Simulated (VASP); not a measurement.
Wanted: the native input for a VASP 6.6.1 run.

```
Task                   : single point
Functional             : PBE
Potentials or basis    : VASP PAW PBE potentials, release 64 (Cm, As)
Cutoff                 : 520 eV
k mesh                 : 6 × 6 × 6
Occupations            : gaussian, width 0.05 eV
Spin                   : collinear spin
Starting moments       : [7.0, 0.0] μB
Dipole correction      : no
Further INCAR settings : ALGO = Normal; EDIFF = 1e-07; NBANDS = 22
```

The structure of CmAs lies in POSCAR:

```
CmAs
1.0
    0.0000000000      2.9504988144      2.9504988144
    2.9504988144      0.0000000000      2.9504988144
    2.9504988144      2.9504988144      0.0000000000
Cm As
1 1
Direct
    0.5000000000      0.5000000000      0.5000000000
    0.0000000000      0.0000000000      0.0000000000
```

These files were run (other wordings do the same):

INCAR

```
SYSTEM = CmAs
PREC = Accurate
ENCUT = 520
EDIFF = 1E-7
ISMEAR = 0
SIGMA = 0.05
LREAL = .FALSE.
LASPH = .TRUE.
NELM = 150
ALGO = Normal
ISIF = 2
LWAVE = .FALSE.
LCHARG = .TRUE.
ISPIN = 2
MAGMOM = 7 0
LORBIT = 11
LMAXMIX = 6
GGA = PE
LELF = .TRUE.
LVHAR = .TRUE.
NBANDS = 22
```

KPOINTS

```
regular mesh
0
G
  6 6 6
  0 0 0
```

Potentials or basis: VASP PAW PBE potentials, release 64 (Cm, As).

Command:

```console
$ cat potpaw_PBE.64/Cm/POTCAR potpaw_PBE.64/As/POTCAR > POTCAR
$ mpirun -np 1 vasp_std > vasp.out
```

Results of the run:

```json
{
 "Pressure": "0.7 GPa",
 "Band gap on the k mesh": "zero (filled and empty bands overlap)",
 "Net moment": "6.97 μB per cell",
 "Site moments": "Cm +6.74; As -0.09 μB",
 "Valence electrons inside the program's atomic spheres": "Cm 16.14; As 2.87"
}
```

Caveat: the magnetic or orbital state may not be the lowest; spin-orbit coupling is left out, which moves the levels of the heavy elements.

Wall time 110 s on 1 thread of AMD EPYC 7R43 64-Core Processor (Zen 3) (shared host), peak memory 0.2 GiB.
